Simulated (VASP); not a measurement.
# Ta in VASP: single point with PBEsol

Aim: the single point of Ta with PBEsol.

Everything below comes from runs of VASP 6.6.1. Logs are shortened: lines on timing, memory, paths and dates and some standing lists are left out, and cuts for length are marked.

### Step 1. The cell of the first run

The cell holds a wire or tube with vacuum around it, 22 atoms: a = 19.700 Å, b = 18.600 Å, c = 2.841 Å, α = 90.00°, β = 90.00°, γ = 90.00°.

### Step 2. Single point, PBEsol

Input file INCAR:

```
SYSTEM = Ta
PREC = Accurate
ENCUT = 520
EDIFF = 1E-7
ISMEAR = 0
SIGMA = 0.05
LREAL = Auto
LASPH = .True.
NELM = 100
ALGO = Fast
ISIF = 2
LWAVE = .False.
LCHARG = .True.
GGA = PS
LVHAR = .True.
NBANDS = 138
KPAR = 4
```

Input file KPOINTS:

```
regular mesh
0
Gamma
  1 1 19
  0 0 0
```

Input file POSCAR:

```
Ta
1.0
   19.7000000000      0.0000000000      0.0000000000
    0.0000000000     18.6000000000      0.0000000000
    0.0000000000      0.0000000000      2.8410132460
Ta
22
Direct
    0.3640338591      0.3752861504      0.0000000000
    0.2960507887      0.2505723009      0.6666666667
    0.3640338591      0.6247138496      0.0000000000
    0.2960507887      0.5000000000      0.6666666667
    0.2960507887      0.7494276991      0.6666666667
    0.5679830704      0.2505723009      0.0000000000
    0.5679830704      0.5000000000      0.0000000000
    0.5000000000      0.3752861504      0.6666666667
    0.5679830704      0.7494276991      0.0000000000
    0.5000000000      0.6247138496      0.6666666667
    0.7719322818      0.3752861504      0.0000000000
    0.7039492113      0.2505723009      0.6666666667
    0.7719322818      0.6247138496      0.0000000000
    0.7039492113      0.5000000000      0.6666666667
    0.7039492113      0.7494276991      0.6666666667
    0.2280677182      0.3752861504      0.3333333333
    0.2280677182      0.6247138496      0.3333333333
    0.4320169296      0.2505723009      0.3333333333
    0.4320169296      0.5000000000      0.3333333333
    0.4320169296      0.7494276991      0.3333333333
    0.6359661409      0.3752861504      0.3333333333
    0.6359661409      0.6247138496      0.3333333333
```

Potentials or basis: VASP PAW PBE potentials, release 64 (Ta_pv).

Command:

```console
> cat potpaw_PBE.64/Ta_pv/POTCAR > POTCAR
> mpirun -np 4 vasp_std > vasp.out
```

OUTCAR:

```text
SYSTEM = Ta
   PREC = Accurate
   ENCUT = 520
   EDIFF = 1E-7
   ISMEAR = 0
   LREAL = Auto
   LASPH = .True.
   NELM = 100
   ISIF = 2
   GGA = PS

 ion  position               nearest neighbor table
   1  0.364  0.375  0.000-   2 2.84  18 2.84  16 2.84   8 2.84   4 2.84  19 2.84   2 3.28  18 3.28
                            16 3.28   8 3.28   4 3.28  19 3.28
   2  0.296  0.251  0.667-   1 2.84  16 2.84  18 2.84   1 3.28  16 3.28  18 3.28
   3  0.364  0.625  0.000-   5 2.84  20 2.84  17 2.84  10 2.84   4 2.84  19 2.84   5 3.28  20 3.28
                            17 3.28  10 3.28   4 3.28  19 3.28
   4  0.296  0.500  0.667-  19 2.84   3 2.84   1 2.84  17 2.84  16 2.84  19 3.28   1 3.28   3 3.28
                            16 3.28  17 3.28
   5  0.296  0.749  0.667-   3 2.84  17 2.84  20 2.84   3 3.28  17 3.28  20 3.28
   6  0.568  0.251  0.000-  18 2.84   8 2.84  21 2.84  12 2.84  18 3.28   8 3.28  21 3.28  12 3.28

   7  0.568  0.500  0.000-  19 2.84  14 2.84   8 2.84  10 2.84  21 2.84  22 2.84  19 3.28  14 3.28
                             8 3.28  10 3.28  21 3.28  22 3.28
   8  0.500  0.375  0.667-   6 2.84  18 2.84   1 2.84  21 2.84   7 2.84  19 2.84  18 3.28   6 3.28
                            21 3.28  19 3.28   1 3.28   7 3.28
   9  0.568  0.749  0.000-  20 2.84  10 2.84  22 2.84  15 2.84  20 3.28  10 3.28  22 3.28  15 3.28
[... 13 lines left out ...]
  19  0.432  0.500  0.333-   7 2.84   4 2.84   8 2.84  10 2.84   1 2.84   3 2.84   7 3.28   4 3.28
                             8 3.28  10 3.28   1 3.28   3 3.28
  20  0.432  0.749  0.333-   9 2.84  10 2.84   3 2.84   5 2.84   9 3.28  10 3.28   3 3.28   5 3.28

  21  0.636  0.375  0.333-  12 2.84   6 2.84  11 2.84   8 2.84  14 2.84   7 2.84  12 3.28   6 3.28
                             8 3.28  14 3.28  11 3.28   7 3.28
  22  0.636  0.625  0.333-  15 2.84   9 2.84  13 2.84  10 2.84  14 2.84   7 2.84  15 3.28   9 3.28
                            10 3.28  14 3.28  13 3.28   7 3.28

  LATTYP: Found a simple orthorhombic cell.
 ALAT       =     2.8410132460
 B/A-ratio  =     6.5469599715
 C/A-ratio  =     6.9341457762

  Lattice vectors:

 A1 = (   0.0000000000,   0.0000000000,  -2.8410132460)
 A2 = (   0.0000000000,  18.6000000000,   0.0000000000)
 A3 = (  19.7000000000,   0.0000000000,   0.0000000000)

Analysis of symmetry for initial positions (statically):
=====================================================================
 Subroutine PRICEL returns:
 Original cell was already a primitive cell.

 Routine SETGRP: Setting up the symmetry group for a
 simple orthorhombic supercell.

 Subroutine GETGRP returns: Found  4 space group operations
 (whereof  2 operations were pure point group operations)
 out of a pool of  8 trial point group operations.

The static configuration has the point symmetry C_1h.
 The point group associated with its full space group is C_2h.

Analysis of symmetry for dynamics (positions and initial velocities):
=====================================================================
 Subroutine PRICEL returns:
 Original cell was already a primitive cell.

 Routine SETGRP: Setting up the symmetry group for a
 simple orthorhombic supercell.

 Subroutine GETGRP returns: Found  4 space group operations
 (whereof  2 operations were pure point group operations)
 out of a pool of  8 trial point group operations.

The dynamic configuration has the point symmetry C_1h.
 The point group associated with its full space group is C_2h.

 Subroutine INISYM returns: Found  4 space group operations
 (whereof  2 operations are pure point group operations),
 and found     1 'primitive' translations

----------------------------------------------------------------------------------------

                                     Primitive cell

  volume of cell :    1041.0041

  direct lattice vectors                    reciprocal lattice vectors
    19.700000000  0.000000000  0.000000000     0.050761421  0.000000000  0.000000000
     0.000000000 18.600000000  0.000000000     0.000000000  0.053763441  0.000000000
     0.000000000  0.000000000  2.841013246     0.000000000  0.000000000  0.351987095

  length of vectors
    19.700000000 18.600000000  2.841013246     0.050761421  0.053763441  0.351987095

  position of ions in fractional coordinates (direct lattice)
     0.364033859  0.375286150  0.000000000
     0.296050789  0.250572301  0.666666667
     0.364033859  0.624713850  0.000000000
     0.296050789  0.500000000  0.666666667
     0.296050789  0.749427699  0.666666667
     0.567983070  0.250572301  0.000000000
[... 14 lines left out ...]
     0.635966141  0.375286150  0.333333333
     0.635966141  0.624713850  0.333333333

  ion indices of the primitive-cell ions
   primitive index   ion index
                 1           1
                 2           2
                 3           3
                 4           4
                 5           5
                 6           6
[... 14 lines left out ...]
                21          21
                22          22

----------------------------------------------------------------------------------------

 KPOINTS: regular mesh

Automatic generation of k-mesh.
 Grid dimensions read from file:
 generate k-points for:    1    1   19

 Generating k-lattice:

  Cartesian coordinates                     Fractional coordinates (reciprocal lattice)
     0.050761421  0.000000000  0.000000000     1.000000000  0.000000000  0.000000000
     0.000000000  0.053763441  0.000000000     0.000000000  1.000000000  0.000000000
     0.000000000  0.000000000  0.018525637     0.000000000  0.000000000  0.052631579

  Length of vectors
     0.050761421  0.053763441  0.018525637

  Shift w.r.t. Gamma in fractional coordinates (k-lattice)
     0.000000000  0.000000000  0.000000000

 Subroutine IBZKPT returns following result:
 ===========================================

 Found     10 irreducible k-points:

 Following reciprocal coordinates:
            Coordinates               Weight
  0.000000  0.000000  0.000000      1.000000
  0.000000  0.000000  0.052632      2.000000
  0.000000  0.000000  0.105263      2.000000
  0.000000  0.000000  0.157895      2.000000
  0.000000  0.000000  0.210526      2.000000
  0.000000  0.000000  0.263158      2.000000
  0.000000  0.000000  0.315789      2.000000
  0.000000  0.000000  0.368421      2.000000
  0.000000  0.000000  0.421053      2.000000
  0.000000  0.000000  0.473684      2.000000
   k-points           NKPTS =     10   k-points in BZ     NKDIM =     10   number of bands    NBANDS=    138
   number of dos      NEDOS =    301   number of ions     NIONS =     22
   total plane-waves  NPLWV = 504000
   dimension x,y,z NGX =   150 NGY =  140 NGZ =   24
   dimension x,y,z NGXF=   300 NGYF=  280 NGZF=   48
   ions per type =              22
   NGX,Y,Z   is equivalent  to a cutoff of  12.66, 12.51, 14.04 a.u.
   NGXF,Y,Z  is equivalent  to a cutoff of  25.32, 25.03, 28.09 a.u.
 SYSTEM =  Ta
   PREC   = accura    normal or accurate (medium, high low for compatibility)
   ISTART =      0    job   : 0-new  1-cont  2-samecut
   ICHARG =      2    charge: 1-file 2-atom 10-const
   ISPIN  =      1    spin polarized calculation?
   LNONCOLLINEAR =      F non collinear calculations
   LSORBIT =      F    spin-orbit coupling
   LASPH  =      T    aspherical Exc in radial PAW
   ENCUT  =  520.0 eV  38.22 Ry    6.18 a.u.  36.63 34.58  5.28*2*pi/ulx,y,z
   NELM   =    100;   NELMIN=  2; NELMDL= -5     # of ELM steps
   EDIFF  = 0.1E-06   stopping-criterion for ELM
   LREAL  =      T    real-space projection
   EDIFFG = 0.1E-05   stopping-criterion for IOM
   NSW    =      0    number of steps for IOM
   IBRION =     -1    ionic relax: 0-MD 1-quasi-New 2-CG
   NFREE  =      0    steps in history (QN), initial steepest desc. (CG)
   ISIF   =      2    stress and relaxation
   ISYM   =      2    0-nonsym 1-usesym 2-fastsym
   POTIM  = 0.5000    time-step for ionic-motion
   TEBEG  =    0.0;   TEEND  =   0.0 temperature during run
   PSTRESS=    0.0 pullay stress
   NELECT =     242.0000    total number of electrons
   NUPDOWN=      -1.0000    fix difference up-down
   EMIN   =  10.00;   EMAX   =-10.00  energy-range for DOS
   EFERMI =   0.00;   METHOD = LEGACY
   ISMEAR =     0;   SIGMA  =   0.05  broadening in eV -4-tet -1-fermi 0-gaus
   EFERMI_NEDOS =   21; number of points for ismear=-14 and -15
   IALGO  =     68    algorithm
   IMIX   =      4    mixing-type and parameters
     AMIX     =   0.40;   BMIX     =  1.00
     AMIX_MAG =   1.60;   BMIX_MAG =  1.00
  volume/ion in A,a.u.               =      47.32       319.32
  Fermi-wavevector in a.u.,A,eV,Ry     =   1.006613  1.902222 13.786368  1.013269
  Thomas-Fermi vector in A             =   2.139366
   LORBIT       =      0    0 simple, 1 ext, 2 COOP (PROOUT), +10 PAW based schemes
   GGA     = PS    functional components
   LHFCALC =     F    Hartree Fock is set to
   AEXX    =    0.0000 exact exchange contribution
   IVDW    =     0    specifies the selected vdW correction
   LEPSILON=     F    determine dielectric tensor
   LRPA    =     F    only Hartree local field effects (RPA)
 non-spin polarized calculation
 RMM-DIIS sequential band-by-band and
 Gauss-broadening in eV      SIGMA  =   0.05
  energy-cutoff  :      520.00
  volume of cell :     1041.00
 maximum number of plane-waves:     28059
 NGX is ok and might be reduce to   150

 number of electron     241.9999962 magnetization

 Free energy of the ion-electron system (eV)
  ---------------------------------------------------
  ext. energy  EPLUGINS =         0.00000000
  ---------------------------------------------------
  free energy    TOTEN  =      -253.31160240 eV

  energy without entropy =     -253.27962885  energy(sigma->0) =     -253.29561563

 E-fermi :  -0.2454     XC(G=0):  -6.1912

 val. band max:       -0.2494453682   @ k =   0.0000   0.0000   0.1053
 cond. band min:      -0.2447902969   @ k =   0.0000   0.0000   0.2632
 fundamental gap:      0.0046550713
 Fermi energy:        -0.2454094259

 k-point     1 :       0.0000    0.0000    0.0000
  band No.  band energies     occupation
      1     -34.8394      2.00000
      2     -34.8348      2.00000
      3     -34.8347      2.00000
      4     -34.8320      2.00000
      5     -34.7565      2.00000
      6     -34.7505      2.00000
[... 1349 lines left out ...]
    132       1.2750      0.00000
    133       1.4711      0.00000
 [bands above 133 left out]

------------------------ aborting loop because EDIFF is reached ----------------------------------------

  FORCE on cell =-STRESS in cart. coord.  units (eV):
  Direction    XX          YY          ZZ          XY          YZ          ZX
  --------------------------------------------------------------------------------------
  -------------------------------------------------------------------------------------
  Total      -28.9411474    -27.7596411    -35.4696254      0.0000000      0.0000000      2.3416920
  in kB      -44.5424292    -42.7240092    -54.5902087      0.0000000      0.0000000      3.6040262
  external PRESSURE =     -47.2855491 kB  Pullay stress =       0.0000000 kB

 VOLUME and BASIS-vectors are now :
 -----------------------------------------------------------------------------
  energy-cutoff  :      520.00
  volume of cell :     1041.00
      direct lattice vectors                 reciprocal lattice vectors
    19.700000000  0.000000000  0.000000000     0.050761421  0.000000000  0.000000000
     0.000000000 18.600000000  0.000000000     0.000000000  0.053763441  0.000000000
     0.000000000  0.000000000  2.841013246     0.000000000  0.000000000  0.351987095

 POSITION                                       TOTAL-FORCE (eV/Angst)
 -----------------------------------------------------------------------------------
      7.17147      6.98032      0.00000        -0.729676     -0.458208      0.018528
      5.83220      4.66064      1.89401         0.629743      1.651434      0.089347
      7.17147     11.61968      0.00000        -0.729676      0.458208      0.018528
      5.83220      9.30000      1.89401        -0.615145      0.000000      0.398265
      5.83220     13.93936      1.89401         0.629743     -1.651434      0.089347
     11.18927      4.66064      0.00000         0.243642      0.412446      0.168448
[... 14 lines left out ...]
     12.52853      6.98032      0.94700         0.729676     -0.458208     -0.018528
     12.52853     11.61968      0.94700         0.729676      0.458208     -0.018528
 -----------------------------------------------------------------------------------
    total drift:                                0.000000      0.000000     -0.000000

  FREE ENERGIE OF THE ION-ELECTRON SYSTEM (eV)
  ---------------------------------------------------
  free  energy   TOTEN  =      -253.3116024028 eV

  energy  without entropy=     -253.2796288489  energy(sigma->0) =     -253.29561563
```

Run time: 43 min. Hardware: 4 MPI ranks of Oxide Virtual Turin-like, shared host; peak memory 1.5 GiB.

Results:

```
Free energy            : -253.3116 eV
Largest force          : 1.770 eV/Å
Band gap on the k mesh : zero (bands 121 and 122 overlap by 0.52 eV)
```

Forces in eV/Å, atoms in the order of the input:
```
Ta  -0.730 -0.458  0.019
Ta   0.630  1.651  0.089
Ta  -0.730  0.458  0.019
Ta  -0.615  0.000  0.398
Ta   0.630 -1.651  0.089
Ta   0.244  0.412  0.168
Ta   0.049  0.000  0.166
Ta   0.000 -0.423  0.000
Ta   0.244 -0.412  0.168
Ta   0.000  0.423  0.000
Ta  -1.532 -0.479  0.272
Ta  -0.630  1.651 -0.089
Ta  -1.532  0.479  0.272
Ta   0.615  0.000 -0.398
Ta  -0.630 -1.651 -0.089
Ta   1.532 -0.479 -0.272
Ta   1.532  0.479 -0.272
Ta  -0.244  0.412 -0.168
Ta  -0.049  0.000 -0.166
Ta  -0.244 -0.412 -0.168
Ta   0.730 -0.458 -0.019
Ta   0.730  0.458 -0.019
```

Caveat: the PAW data sets were made with another functional, which shifts forces and pressure a little; spin-orbit coupling is left out, which moves the levels of the heavy elements.
